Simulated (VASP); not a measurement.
# Sn (Pm-3m) in VASP: single point with LDA

Aim: the single point of Sn with LDA.

Program: VASP 6.6.1. These are calculated values, not measurements. Logs are shortened: lines on timing, memory, paths and dates and some standing lists are left out, and cuts for length are marked.

## 1. The cell of the first run

Symmetry: Pm-3m, No. 221, cubic system. Conventional cell: a = 4.157 Å, b = 4.157 Å, c = 4.157 Å, α = 90.00°, β = 90.00°, γ = 90.00°. Within 5.5 Å of Sn (site symmetry m-3m) lie 6 Sn at 4.16 Å.

This isn't the form of Sn at room conditions, which is tetragonal (white tin).

## 2. Single point, LDA

Input file INCAR:

```
SYSTEM = Sn
ALGO     = Normal         ! electronic algorithm
EDIFF    = 1E-6           ! SCF threshold, eV
ENCUT    = 500            ! plane-wave cutoff, eV
GGA_COMPAT= .FALSE.      
ISIF     = 2              ! what is computed and relaxed
ISMEAR   = -1             ! smearing method
LASPH    = .TRUE.         ! aspherical terms in the spheres
LCHARG   = .FALSE.        ! write CHGCAR
LREAL    = .FALSE.        ! projectors in reciprocal space
LWAVE    = .FALSE.        ! write WAVECAR
NBANDS   = 13             ! bands
NELM     = 120            ! most SCF steps
PREC     = Accurate       ! precision mode
SIGMA    = 0.1            ! smearing width, eV
```

Input file KPOINTS:

```
k-points
0
G
  6 6 6
  0 0 0
```

Input file POSCAR:

```
Sn
1.0
    4.1569288900      0.0000000000      0.0000000000
    0.0000000000      4.1569288900      0.0000000000
    0.0000000000      0.0000000000      4.1569288900
Sn
1
Direct
    0.0000000000      0.0000000000      0.0000000000
```

Potentials or basis: VASP PAW LDA potentials, release 64 (Sn_d).

Launch:

```console
$ cat potpaw_LDA.64/Sn_d/POTCAR > POTCAR
$ mpirun -np 1 vasp_std > vasp.out
```

OUTCAR:

```text
SYSTEM = Sn
   EDIFF = 1E-6
   ENCUT = 500
   ISIF = 2
   ISMEAR = -1
   LASPH = .TRUE.
   LREAL = .FALSE.
   NELM = 120
   PREC = Accurate

 ion  position               nearest neighbor table
   1  0.000  0.000  0.000-

  LATTYP: Found a simple cubic cell.
 ALAT       =     4.1569288900

  Lattice vectors:

 A1 = (   4.1569288900,   0.0000000000,   0.0000000000)
 A2 = (   0.0000000000,   4.1569288900,   0.0000000000)
 A3 = (   0.0000000000,   0.0000000000,   4.1569288900)

Analysis of symmetry for initial positions (statically):
=====================================================================
 Subroutine PRICEL returns:
 Original cell was already a primitive cell.

 Routine SETGRP: Setting up the symmetry group for a
 simple cubic supercell.

 Subroutine GETGRP returns: Found 48 space group operations
 (whereof 48 operations were pure point group operations)
 out of a pool of 48 trial point group operations.

The static configuration has the point symmetry O_h .

Analysis of symmetry for dynamics (positions and initial velocities):
=====================================================================
 Subroutine PRICEL returns:
 Original cell was already a primitive cell.

 Routine SETGRP: Setting up the symmetry group for a
 simple cubic supercell.

 Subroutine GETGRP returns: Found 48 space group operations
 (whereof 48 operations were pure point group operations)
 out of a pool of 48 trial point group operations.

The dynamic configuration has the point symmetry O_h .

 Subroutine INISYM returns: Found 48 space group operations
 (whereof 48 operations are pure point group operations),
 and found     1 'primitive' translations

----------------------------------------------------------------------------------------

                                     Primitive cell

  volume of cell :      71.8320

  direct lattice vectors                    reciprocal lattice vectors
     4.156928890  0.000000000  0.000000000     0.240562210  0.000000000  0.000000000
     0.000000000  4.156928890  0.000000000     0.000000000  0.240562210  0.000000000
     0.000000000  0.000000000  4.156928890     0.000000000  0.000000000  0.240562210

  length of vectors
     4.156928890  4.156928890  4.156928890     0.240562210  0.240562210  0.240562210

  position of ions in fractional coordinates (direct lattice)
     0.000000000  0.000000000  0.000000000

  ion indices of the primitive-cell ions
   primitive index   ion index
                 1           1

----------------------------------------------------------------------------------------

 KPOINTS: k-points

Automatic generation of k-mesh.
 Grid dimensions read from file:
 generate k-points for:    6    6    6

 Generating k-lattice:

  Cartesian coordinates                     Fractional coordinates (reciprocal lattice)
     0.040093702  0.000000000  0.000000000     0.166666667  0.000000000  0.000000000
     0.000000000  0.040093702  0.000000000     0.000000000  0.166666667  0.000000000
     0.000000000  0.000000000  0.040093702     0.000000000  0.000000000  0.166666667

  Length of vectors
     0.040093702  0.040093702  0.040093702

  Shift w.r.t. Gamma in fractional coordinates (k-lattice)
     0.000000000  0.000000000  0.000000000

 Subroutine IBZKPT returns following result:
 ===========================================

 Found     20 irreducible k-points:

 Following reciprocal coordinates:
            Coordinates               Weight
  0.000000  0.000000  0.000000      1.000000
  0.166667  0.000000  0.000000      6.000000
  0.333333  0.000000  0.000000      6.000000
  0.500000  0.000000  0.000000      3.000000
  0.166667  0.166667  0.000000     12.000000
  0.333333  0.166667  0.000000     24.000000
[... 12 lines left out ...]
  0.500000  0.500000  0.333333      6.000000
  0.500000  0.500000  0.500000      1.000000
   k-points           NKPTS =     20   k-points in BZ     NKDIM =     20   number of bands    NBANDS=     13
   number of dos      NEDOS =    301   number of ions     NIONS =      1
   total plane-waves  NPLWV =  27000
   dimension x,y,z NGX =    30 NGY =   30 NGZ =   30
   dimension x,y,z NGXF=    60 NGYF=   60 NGZF=   60
   ions per type =               1
   NGX,Y,Z   is equivalent  to a cutoff of  12.00, 12.00, 12.00 a.u.
   NGXF,Y,Z  is equivalent  to a cutoff of  24.00, 24.00, 24.00 a.u.
 SYSTEM =  Sn
   PREC   = accura    normal or accurate (medium, high low for compatibility)
   ISTART =      0    job   : 0-new  1-cont  2-samecut
   ICHARG =      2    charge: 1-file 2-atom 10-const
   ISPIN  =      1    spin polarized calculation?
   LNONCOLLINEAR =      F non collinear calculations
   LSORBIT =      F    spin-orbit coupling
   LASPH  =      T    aspherical Exc in radial PAW
   ENCUT  =  500.0 eV  36.75 Ry    6.06 a.u.   7.58  7.58  7.58*2*pi/ulx,y,z
   NELM   =    120;   NELMIN=  2; NELMDL= -5     # of ELM steps
   EDIFF  = 0.1E-05   stopping-criterion for ELM
   LREAL  =      F    real-space projection
   EDIFFG = 0.1E-04   stopping-criterion for IOM
   NSW    =      0    number of steps for IOM
   IBRION =     -1    ionic relax: 0-MD 1-quasi-New 2-CG
   NFREE  =      0    steps in history (QN), initial steepest desc. (CG)
   ISIF   =      2    stress and relaxation
   ISYM   =      2    0-nonsym 1-usesym 2-fastsym
   POTIM  = 0.5000    time-step for ionic-motion
   TEBEG  =    0.0;   TEEND  =   0.0 temperature during run
   PSTRESS=    0.0 pullay stress
   NELECT =      14.0000    total number of electrons
   NUPDOWN=      -1.0000    fix difference up-down
   EMIN   =  10.00;   EMAX   =-10.00  energy-range for DOS
   EFERMI =   0.00;   METHOD = LEGACY
   ISMEAR =    -1;   SIGMA  =   0.10  broadening in eV -4-tet -1-fermi 0-gaus
   EFERMI_NEDOS =   21; number of points for ismear=-14 and -15
   IALGO  =     38    algorithm
   IMIX   =      4    mixing-type and parameters
     AMIX     =   0.40;   BMIX     =  1.00
     AMIX_MAG =   1.60;   BMIX_MAG =  1.00
  volume/ion in A,a.u.               =      71.83       484.75
  Fermi-wavevector in a.u.,A,eV,Ry     =   0.949172  1.793675 12.257862  0.900927
  Thomas-Fermi vector in A             =   2.077430
   LORBIT       =      0    0 simple, 1 ext, 2 COOP (PROOUT), +10 PAW based schemes
   GGA     = CA    functional components
   LHFCALC =     F    Hartree Fock is set to
   AEXX    =    0.0000 exact exchange contribution
   IVDW    =     0    specifies the selected vdW correction
   LEPSILON=     F    determine dielectric tensor
   LRPA    =     F    only Hartree local field effects (RPA)
 non-spin polarized calculation
  energy-cutoff  :      500.00
  volume of cell :       71.83
 maximum number of plane-waves:      1856
   NGX = 15   NGY = 15   NGZ = 15

 number of electron      13.9999991 magnetization

 Free energy of the ion-electron system (eV)
  ---------------------------------------------------
  ext. energy  EPLUGINS =         0.00000000
  ---------------------------------------------------
  free energy    TOTEN  =        -2.47036029 eV

  energy without entropy =       -2.39997394  energy(sigma->0) =       -2.43516712

 E-fermi :   0.1213     XC(G=0):  -6.6781

 val. band max:        0.0274410991   @ k =   0.5000   0.5000   0.3333
 cond. band min:       0.1307091773   @ k =   0.3333   0.3333   0.1667
 fundamental gap:      0.1032680781
 Fermi energy:         0.1213447231

 k-point     1 :       0.0000    0.0000    0.0000
  band No.  band energies     occupation
      1     -21.4805      2.00000
      2     -21.4805      2.00000
      3     -21.4652      2.00000
      4     -21.4652      2.00000
      5     -21.4652      2.00000
      6      -7.1178      2.00000
      7       2.2762      0.00000
      8       2.2762      0.00000
      9       2.2762      0.00000
     10       4.6202      0.00000
     11       6.3136      0.00000
     12       6.3136      0.00000
     13      12.8772      0.00000

 k-point     2 :       0.1667    0.0000    0.0000
  band No.  band energies     occupation
      1     -21.4804      2.00000
      2     -21.4766      2.00000
      3     -21.4662      2.00000
      4     -21.4662      2.00000
      5     -21.4652      2.00000
      6      -6.9828      2.00000
      7       0.9525      0.00049
      8       2.4003      0.00000
      9       2.4003      0.00000
     10       5.2117      0.00000
     11       6.5072      0.00000
     12       7.6890      0.00000
     13      11.2437      0.00000

 k-point     3 :       0.3333    0.0000    0.0000
  band No.  band energies     occupation
      1     -21.4802      2.00000
      2     -21.4689      2.00000
      3     -21.4681      2.00000
      4     -21.4681      2.00000
      5     -21.4650      2.00000
      6      -6.6674      2.00000
      7      -0.6300      1.99891
      8       2.6794      0.00000
      9       2.6794      0.00000
     10       5.9538      0.00000
     11       7.0322      0.00000
     12       8.6675      0.00000
     13       9.6622      0.00000

 k-point     4 :       0.5000    0.0000    0.0000
  band No.  band energies     occupation
      1     -21.4801      2.00000
      2     -21.4690      2.00000
      3     -21.4690      2.00000
      4     -21.4651      2.00000
      5     -21.4650      2.00000
      6      -6.4770      2.00000
      7      -1.2740      2.00000
      8       2.8395      0.00000
      9       2.8395      0.00000
     10       6.6506      0.00000
     11       7.4621      0.00000
     12       7.7563      0.00000
     13       9.0567      0.00000

 k-point     5 :       0.1667    0.1667    0.0000
  band No.  band energies     occupation
      1     -21.4784      2.00000
      2     -21.4747      2.00000
      3     -21.4672      2.00000
      4     -21.4661      2.00000
      5     -21.4661      2.00000
      6      -6.8488      2.00000
      7       0.9972      0.00031
      8       1.2169      0.00003
      9       2.5225      0.00000
     10       5.8173      0.00000
     11       7.3899      0.00000
     12       8.1427      0.00000
     13       9.4190      0.00000
[... 193 lines left out ...]
 k-point    18 :       0.5000    0.3333    0.3333
  band No.  band energies     occupation
      1     -21.4719      2.00000
      2     -21.4719      2.00000
      3     -21.4708      2.00000
      4     -21.4626      2.00000
      5     -21.4588      2.00000
      6      -5.6283      2.00000
      7      -0.1993      1.92217
      8       0.6012      0.01635
      9       0.6812      0.00738
     10       5.0638      0.00000
     11       5.7116      0.00000
     12       6.5773      0.00000
     13       8.8768      0.00000

 k-point    19 :       0.5000    0.5000    0.3333
  band No.  band energies     occupation
      1     -21.4729      2.00000
      2     -21.4718      2.00000
      3     -21.4718      2.00000
      4     -21.4606      2.00000
      5     -21.4568      2.00000
      6      -5.4544      2.00000
      7       0.0274      1.43781
      8       0.0274      1.43781
      9       0.8454      0.00143
     10       4.6563      0.00000
     11       5.9280      0.00000
     12       5.9280      0.00000
     13       7.9104      0.00000

 k-point    20 :       0.5000    0.5000    0.5000
  band No.  band energies     occupation
      1     -21.4729      2.00000
      2     -21.4729      2.00000
      3     -21.4729      2.00000
      4     -21.4568      2.00000
      5     -21.4568      2.00000
      6      -5.2832      2.00000
      7       0.2383      0.47371
      8       0.2383      0.47371
      9       0.2383      0.47371
     10       5.2547      0.00000
     11       5.2547      0.00000
     12       5.2547      0.00000
     13       6.8421      0.00000

------------------------ aborting loop because EDIFF is reached ----------------------------------------

  FORCE on cell =-STRESS in cart. coord.  units (eV):
  Direction    XX          YY          ZZ          XY          YZ          ZX
  --------------------------------------------------------------------------------------
  -------------------------------------------------------------------------------------
  Total       -2.4563831     -2.4563831     -2.4563831      0.0000000      0.0000000     -0.0000000
  in kB      -54.7884346    -54.7884346    -54.7884346      0.0000000      0.0000000     -0.0000000
  external PRESSURE =     -54.7884346 kB  Pullay stress =       0.0000000 kB

 VOLUME and BASIS-vectors are now :
 -----------------------------------------------------------------------------
  energy-cutoff  :      500.00
  volume of cell :       71.83
      direct lattice vectors                 reciprocal lattice vectors
     4.156928890  0.000000000  0.000000000     0.240562210  0.000000000  0.000000000
     0.000000000  4.156928890  0.000000000     0.000000000  0.240562210  0.000000000
     0.000000000  0.000000000  4.156928890     0.000000000  0.000000000  0.240562210

 POSITION                                       TOTAL-FORCE (eV/Angst)
 -----------------------------------------------------------------------------------
      0.00000      0.00000      0.00000         0.000000      0.000000      0.000000
 -----------------------------------------------------------------------------------
    total drift:                                0.000000      0.000000     -0.000000

  FREE ENERGIE OF THE ION-ELECTRON SYSTEM (eV)
  ---------------------------------------------------
  free  energy   TOTEN  =        -2.4703602905 eV

  energy  without entropy=       -2.3999739443  energy(sigma->0) =       -2.43516712
```

Run time: 9 s. Hardware: 1 thread of Intel Xeon (Emerald Rapids), shared host; peak memory 0.15 GiB.

What came out:

```
Free energy            : -2.4704 eV
Pressure               : -5.5 GPa
Band gap on the k mesh : zero (bands 7 and 8 overlap by 2.74 eV)
```

Caveat: the cell stands under tension; spin-orbit coupling is left out, which moves the levels of the heavy elements.

The gap in the log of VASP goes by the Fermi energy; the results here count the filled bands.